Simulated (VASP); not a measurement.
# MoS2 (P-3m1) in VASP: single point with PBEsol

Aim: the single point of MoS2 with PBEsol.

All numbers are computed with VASP 6.6.1; they aren't measurements. Logs are shortened: lines on timing, memory, paths and dates and some standing lists are left out, and cuts for length are marked.

**1. The cell of the first run**

It takes space group P-3m1 (No. 164, trigonal). The conventional cell has a = 3.120 Å, b = 3.120 Å, c = 20.258 Å, α = 90.00°, β = 90.00°, γ = 120.00°. Mo (site symmetry 3m) has 6 S at 2.41 Å and 6 Mo at 3.12 Å within 3.2 Å. Mo (site symmetry -3m) has 6 S at 2.41 Å and 6 Mo at 3.12 Å within 3.2 Å. S (site symmetry 3m) has 3 Mo at 2.41 Å and 6 S at 3.12 Å within 3.2 Å. Within 3.2 Å of S (site symmetry 3m) lie 3 Mo at 2.41 Å and 6 S at 3.12 Å. Within 3.2 Å of S (site symmetry 3m) lie 3 Mo at 2.41 Å and 6 S at 3.12 Å.

**2. Single point, PBEsol (the distance across one plane changed)**

INCAR

```
SYSTEM = MoS2
PREC = Accurate ; ENCUT = 520
EDIFF = 1E-7 ; ISMEAR = 0
SIGMA = 0.15 ; LREAL = .False.
LASPH = .True. ; NELM = 80
ALGO = Normal ; ISIF = 2
LWAVE = .False. ; LCHARG = .False.
GGA = PS ; NBANDS = 49
```

KPOINTS

```
Automatic mesh
0
Gamma
  17 17 3
  0 0 0
```

POSCAR

```
MoS2
1.0
   -1.5602034497     -2.7023516451      0.0000000000
    1.5602034497     -2.7023516451      0.0000000000
    0.0000000000      0.0000000000     20.2580752127
Mo S
3 6
Direct
    0.3333333333      0.3333333333      0.1502273441
    0.6666666667      0.6666666667      0.4506519900
    0.0000000000      1.0000000000      0.7510766358
    1.0000000000      1.0000000000      0.5296846869
    0.3333333333      0.3333333333      0.8301093327
    0.6666666667      0.6666666667      0.2292600411
    1.0000000000      1.0000000000      0.0711946472
    0.3333333333      0.3333333333      0.3716192930
    0.6666666667      0.6666666667      0.6720439389
```

Potentials or basis: VASP PAW PBE potentials, release 64 (Mo_sv, S).

Launch:

```
> cat potpaw_PBE.64/Mo_sv/POTCAR potpaw_PBE.64/S/POTCAR > POTCAR
> mpirun -np 1 vasp_std > vasp.out
```

OUTCAR:

```text
SYSTEM = MoS2
   PREC = Accurate
   ENCUT = 520
   EDIFF = 1E-7
   ISMEAR = 0
   LREAL = .False.
   LASPH = .True.
   NELM = 80
   ISIF = 2
   GGA = PS

 ion  position               nearest neighbor table
   1  0.333  0.333  0.150-   7 2.41   7 2.41   7 2.41   6 2.41   6 2.41   6 2.41
   2  0.667  0.667  0.451-   4 2.41   4 2.41   4 2.41   8 2.41   8 2.41   8 2.41
   3  0.000  0.000  0.751-   9 2.41   5 2.41   9 2.41   9 2.41   5 2.41   5 2.41
   4  0.000  0.000  0.530-   2 2.41   2 2.41   2 2.41
   5  0.333  0.333  0.830-   3 2.41   3 2.41   3 2.41
   6  0.667  0.667  0.229-   1 2.41   1 2.41   1 2.41
   7  0.000  0.000  0.071-   1 2.41   1 2.41   1 2.41
   8  0.333  0.333  0.372-   2 2.41   2 2.41   2 2.41
   9  0.667  0.667  0.672-   3 2.41   3 2.41   3 2.41

  LATTYP: Found a hexagonal cell.
 ALAT       =     3.1204068995
 C/A-ratio  =     6.4921261442

  Lattice vectors:

 A1 = (  -1.5602034497,   2.7023516451,   0.0000000000)
 A2 = (  -1.5602034497,  -2.7023516451,   0.0000000000)
 A3 = (   0.0000000000,   0.0000000000,  20.2580752127)

Analysis of symmetry for initial positions (statically):
=====================================================================
 Subroutine PRICEL returns:
 Original cell was already a primitive cell.

 Routine SETGRP: Setting up the symmetry group for a
 hexagonal supercell.

 Subroutine GETGRP returns: Found 12 space group operations
 (whereof  6 operations were pure point group operations)
 out of a pool of 24 trial point group operations.

The static configuration has the point symmetry C_3v.
 The point group associated with its full space group is D_3d.

Analysis of symmetry for dynamics (positions and initial velocities):
=====================================================================
 Subroutine PRICEL returns:
 Original cell was already a primitive cell.

 Routine SETGRP: Setting up the symmetry group for a
 hexagonal supercell.

 Subroutine GETGRP returns: Found 12 space group operations
 (whereof  6 operations were pure point group operations)
 out of a pool of 24 trial point group operations.

The dynamic configuration has the point symmetry C_3v.
 The point group associated with its full space group is D_3d.

 Subroutine INISYM returns: Found 12 space group operations
 (whereof  6 operations are pure point group operations),
 and found     1 'primitive' translations

----------------------------------------------------------------------------------------

                                     Primitive cell

  volume of cell :     170.8249

  direct lattice vectors                    reciprocal lattice vectors
    -1.560203450 -2.702351645  0.000000000    -0.320471026 -0.185024033  0.000000000
     1.560203450 -2.702351645  0.000000000     0.320471026 -0.185024033  0.000000000
     0.000000000  0.000000000 20.258075213     0.000000000  0.000000000  0.049363031

  length of vectors
     3.120406899  3.120406899 20.258075213     0.370048066  0.370048066  0.049363031

  position of ions in fractional coordinates (direct lattice)
     0.333333333  0.333333333  0.150227344
     0.666666667  0.666666667  0.450651990
     0.000000000  0.000000000  0.751076636
     0.000000000  0.000000000  0.529684687
     0.333333333  0.333333333  0.830109333
     0.666666667  0.666666667  0.229260041
     0.000000000  0.000000000  0.071194647
     0.333333333  0.333333333  0.371619293
     0.666666667  0.666666667  0.672043939

  ion indices of the primitive-cell ions
   primitive index   ion index
                 1           1
                 2           2
                 3           3
                 4           4
                 5           5
                 6           6
                 7           7
                 8           8
                 9           9

----------------------------------------------------------------------------------------

 KPOINTS: Automatic mesh

Automatic generation of k-mesh.
 Grid dimensions read from file:
 generate k-points for:   17   17    3

 Generating k-lattice:

  Cartesian coordinates                     Fractional coordinates (reciprocal lattice)
    -0.018851237 -0.010883767  0.000000000     0.058823529 -0.000000000  0.000000000
     0.018851237 -0.010883767  0.000000000    -0.000000000  0.058823529  0.000000000
     0.000000000  0.000000000  0.016454344     0.000000000  0.000000000  0.333333333

  Length of vectors
     0.021767533  0.021767533  0.016454344

  Shift w.r.t. Gamma in fractional coordinates (k-lattice)
     0.000000000  0.000000000  0.000000000

 Subroutine IBZKPT returns following result:
 ===========================================

 Found     90 irreducible k-points:

 Following reciprocal coordinates:
            Coordinates               Weight
  0.000000  0.000000  0.000000      1.000000
  0.058824  0.000000  0.000000      6.000000
  0.117647  0.000000  0.000000      6.000000
  0.176471  0.000000  0.000000      6.000000
  0.235294  0.000000  0.000000      6.000000
  0.294118  0.000000  0.000000      6.000000
[... 16 lines left out ...]
 -0.470588  0.117647  0.000000     12.000000
  0.352941  0.176471  0.000000      6.000000
 [... further k-points ...]
   k-points           NKPTS =     90   k-points in BZ     NKDIM =     90   number of bands    NBANDS=     49
   number of dos      NEDOS =    301   number of ions     NIONS =      9
   total plane-waves  NPLWV =  92160
   dimension x,y,z NGX =    24 NGY =   24 NGZ =  160
   dimension x,y,z NGXF=    48 NGYF=   48 NGZF=  320
   ions per type =               3   6
   NGX,Y,Z   is equivalent  to a cutoff of  12.79, 12.79, 13.13 a.u.
   NGXF,Y,Z  is equivalent  to a cutoff of  25.57, 25.57, 26.26 a.u.
 SYSTEM =  MoS2
   PREC   = accura    normal or accurate (medium, high low for compatibility)
   ISTART =      0    job   : 0-new  1-cont  2-samecut
   ICHARG =      2    charge: 1-file 2-atom 10-const
   ISPIN  =      1    spin polarized calculation?
   LNONCOLLINEAR =      F non collinear calculations
   LSORBIT =      F    spin-orbit coupling
   LASPH  =      T    aspherical Exc in radial PAW
   ENCUT  =  520.0 eV  38.22 Ry    6.18 a.u.   5.80  5.80 37.67*2*pi/ulx,y,z
   NELM   =     80;   NELMIN=  2; NELMDL= -5     # of ELM steps
   EDIFF  = 0.1E-06   stopping-criterion for ELM
   LREAL  =      F    real-space projection
   EDIFFG = 0.1E-05   stopping-criterion for IOM
   NSW    =      0    number of steps for IOM
   IBRION =     -1    ionic relax: 0-MD 1-quasi-New 2-CG
   NFREE  =      0    steps in history (QN), initial steepest desc. (CG)
   ISIF   =      2    stress and relaxation
   ISYM   =      2    0-nonsym 1-usesym 2-fastsym
   POTIM  = 0.5000    time-step for ionic-motion
   TEBEG  =    0.0;   TEEND  =   0.0 temperature during run
   PSTRESS=    0.0 pullay stress
   NELECT =      78.0000    total number of electrons
   NUPDOWN=      -1.0000    fix difference up-down
   EMIN   =  10.00;   EMAX   =-10.00  energy-range for DOS
   EFERMI =   0.00;   METHOD = LEGACY
   ISMEAR =     0;   SIGMA  =   0.15  broadening in eV -4-tet -1-fermi 0-gaus
   EFERMI_NEDOS =   21; number of points for ismear=-14 and -15
   IALGO  =     38    algorithm
   IMIX   =      4    mixing-type and parameters
     AMIX     =   0.40;   BMIX     =  1.00
     AMIX_MAG =   1.60;   BMIX_MAG =  1.00
  volume/ion in A,a.u.               =      18.98       128.09
  Fermi-wavevector in a.u.,A,eV,Ry     =   1.260635  2.382254 21.622378  1.589200
  Thomas-Fermi vector in A             =   2.394134
   LORBIT       =      0    0 simple, 1 ext, 2 COOP (PROOUT), +10 PAW based schemes
   GGA     = PS    functional components
   LHFCALC =     F    Hartree Fock is set to
   AEXX    =    0.0000 exact exchange contribution
   IVDW    =     0    specifies the selected vdW correction
   LEPSILON=     F    determine dielectric tensor
   LRPA    =     F    only Hartree local field effects (RPA)
 non-spin polarized calculation
 Gauss-broadening in eV      SIGMA  =   0.15
  energy-cutoff  :      520.00
  volume of cell :      170.82
 maximum number of plane-waves:      4638
   NGX = 11   NGY = 11   NGZ = 75

 number of electron      78.0000000 magnetization

 Free energy of the ion-electron system (eV)
  ---------------------------------------------------
  ext. energy  EPLUGINS =         0.00000000
  ---------------------------------------------------
  free energy    TOTEN  =       -67.88557381 eV

  energy without entropy =      -67.85247518  energy(sigma->0) =      -67.86902450

 E-fermi :   6.8403     XC(G=0): -10.4281

 val. band max:        6.8192845280   @ k =   0.4706   0.2353   0.3333
 cond. band min:       6.8583700103   @ k =   0.0000   0.0000   0.0000
 fundamental gap:      0.0390854823
 Fermi energy:         6.8403423906

 k-point     1 :       0.0000    0.0000    0.0000
  band No.  band energies     occupation
      1     -54.7714      2.00000
      2     -54.7714      2.00000
      3     -54.7401      2.00000
      4     -28.9097      2.00000
      5     -28.9097      2.00000
      6     -28.8847      2.00000
[... 41 lines left out ...]
     48      10.1880      0.00000
     49      10.1891      0.00000

 k-point     2 :       0.0588    0.0000    0.0000
  band No.  band energies     occupation
      1     -54.7697      2.00000
      2     -54.7697      2.00000
      3     -54.7385      2.00000
      4     -28.9066      2.00000
      5     -28.9066      2.00000
      6     -28.8816      2.00000
[... 41 lines left out ...]
     48      10.0733      0.00000
     49      10.0996      0.00000

 k-point     3 :       0.1176    0.0000    0.0000
  band No.  band energies     occupation
      1     -54.7650      2.00000
      2     -54.7650      2.00000
      3     -54.7338      2.00000
      4     -28.8978      2.00000
      5     -28.8978      2.00000
      6     -28.8728      2.00000
[... 41 lines left out ...]
     48       9.6791      0.00000
     49      10.0038      0.00000

 k-point     4 :       0.1765    0.0000    0.0000
  band No.  band energies     occupation
      1     -54.7579      2.00000
      2     -54.7578      2.00000
      3     -54.7266      2.00000
      4     -28.8846      2.00000
      5     -28.8846      2.00000
      6     -28.8628      2.00000
[... 977 lines left out ...]
     48       9.8856      0.00000
     49      10.6865      0.00000

 k-point    23 :      -0.4706    0.1176    0.0000
  band No.  band energies     occupation
      1     -54.7212      2.00000
      2     -54.7212      2.00000
      3     -54.6900      2.00000
      4     -29.1637      2.00000
      5     -29.1637      2.00000
      6     -29.1304      2.00000
[... 41 lines left out ...]
     48       9.9526      0.00000
     49      10.8827      0.00000

 k-point    24 :       0.3529    0.1765    0.0000
  band No.  band energies     occupation
      1     -54.7382      2.00000
      2     -54.7382      2.00000
      3     -54.7070      2.00000
      4     -29.0174      2.00000
      5     -29.0174      2.00000
      6     -28.9840      2.00000
[... 41 lines left out ...]
     48       9.3780      0.00000
     49      10.3121      0.00000

 [... further k-points ...]

------------------------ aborting loop because EDIFF is reached ----------------------------------------

  FORCE on cell =-STRESS in cart. coord.  units (eV):
  Direction    XX          YY          ZZ          XY          YZ          ZX
  --------------------------------------------------------------------------------------
  -------------------------------------------------------------------------------------
  Total       -0.0554951     -0.0554951     -0.0774641      0.0000000     -0.0000000      0.0000000
  in kB       -0.5204916     -0.5204916     -0.7265405      0.0000000     -0.0000000      0.0000000
  external PRESSURE =      -0.5891746 kB  Pullay stress =       0.0000000 kB

 VOLUME and BASIS-vectors are now :
 -----------------------------------------------------------------------------
  energy-cutoff  :      520.00
  volume of cell :      170.82
      direct lattice vectors                 reciprocal lattice vectors
    -1.560203450 -2.702351645  0.000000000    -0.320471026 -0.185024033  0.000000000
     1.560203450 -2.702351645  0.000000000     0.320471026 -0.185024033  0.000000000
     0.000000000  0.000000000 20.258075213     0.000000000  0.000000000  0.049363031

 POSITION                                       TOTAL-FORCE (eV/Angst)
 -----------------------------------------------------------------------------------
      0.00000     -1.80157      3.04332        -0.000000      0.000000     -0.037731
      0.00000     -3.60314      9.12934        -0.000000      0.000000      0.000000
      0.00000      0.00000     15.21537        -0.000000     -0.000000      0.037731
      0.00000      0.00000     10.73039        -0.000000     -0.000000      0.006847
      0.00000     -1.80157     16.81642         0.000000     -0.000000     -0.011448
      0.00000     -3.60314      4.64437         0.000000     -0.000000      0.021826
      0.00000      0.00000      1.44227        -0.000000      0.000000      0.011448
      0.00000     -1.80157      7.52829        -0.000000      0.000000     -0.006847
      0.00000     -3.60314     13.61432        -0.000000      0.000000     -0.021826
 -----------------------------------------------------------------------------------
    total drift:                                0.000000      0.000000      0.000070

  FREE ENERGIE OF THE ION-ELECTRON SYSTEM (eV)
  ---------------------------------------------------
  free  energy   TOTEN  =       -67.8855738104 eV

  energy  without entropy=      -67.8524751797  energy(sigma->0) =      -67.86902450
```

Run time: 17 min. Hardware: 1 thread of Intel Xeon 6975P-C, shared host; peak memory 0.66 GiB.

What came out:

```
Free energy            : -67.8856 eV
Pressure               : -0.1 GPa
Largest force          : 0.038 eV/Å
Band gap on the k mesh : zero (bands 39 and 40 overlap by 0.50 eV)
```

Forces in eV/Å, atoms in the order of the input:
```
Mo   0.000  0.000 -0.038
Mo   0.000  0.000  0.000
Mo   0.000  0.000  0.038
S    0.000  0.000  0.007
S    0.000  0.000 -0.011
S    0.000  0.000  0.022
S    0.000  0.000  0.011
S    0.000  0.000 -0.007
S    0.000  0.000 -0.022
```

Levels at points of the mesh, in eV from the Fermi level:
```csv
k point,band 36,band 37,band 38,band 39,band 40,band 41,band 42,band 43
"(0.00, 0.00, 0.00)",-0.80,-0.80,-0.76,-0.38,-0.03,-0.03,0.02,0.02
```

Caveat: the cell differs from its parent crystal (the distance across one plane changed); the PAW data sets were made with another functional, which shifts forces and pressure a little; this functional lacks dispersion, which binds layers or chains, so the pressure and a relaxed spacing across them are unreliable.

The gap in the log of VASP goes by the Fermi energy; the results here count the filled bands.